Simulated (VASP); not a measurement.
PbO2, 3 atoms in the cell. The structure is cubic, space group Fm-3m (No. 225). The conventional cell has a = 5.348 Å, b = 5.348 Å, c = 5.348 Å, α = 90.00°, β = 90.00°, γ = 90.00°. Pb (site symmetry m-3m) has 8 O at 2.32 Å within 3.1 Å. O (site symmetry -43m) has 4 Pb at 2.32 Å and 6 O at 2.67 Å within 3.1 Å.  This cell differs from its parent crystal: strained.

```yaml
Program: VASP 6.6.1
Task: single point
Functional: PBEsol
Potentials_or_basis: VASP PAW PBE potentials, release 64 (Pb_d, O)
Cutoff: 520 eV
k_mesh: 14 × 14 × 14
Occupations: gaussian, width 0.1 eV
Spin: no spin polarisation
Dipole_correction: no
Further_INCAR_settings: ALGO = Normal; EDIFF = 1e-06; NBANDS = 20
```

Potentials or basis: VASP PAW PBE potentials, release 64 (Pb_d, O).

Command:

```bash
$ cat potpaw_PBE.64/Pb_d/POTCAR potpaw_PBE.64/O/POTCAR > POTCAR
$ mpirun -np 1 vasp_std > vasp.out
```

Hardware: 1 thread of Intel(R) Xeon(R) 6975P-C (Granite Rapids) (shared host).

Q: How long does it take, and how much memory?

A: It took 28 s on 1 thread of Intel(R) Xeon(R) 6975P-C (Granite Rapids), with other jobs on the host, peak memory 0.21 GiB. Counts: scf iterations 13, k points 104.
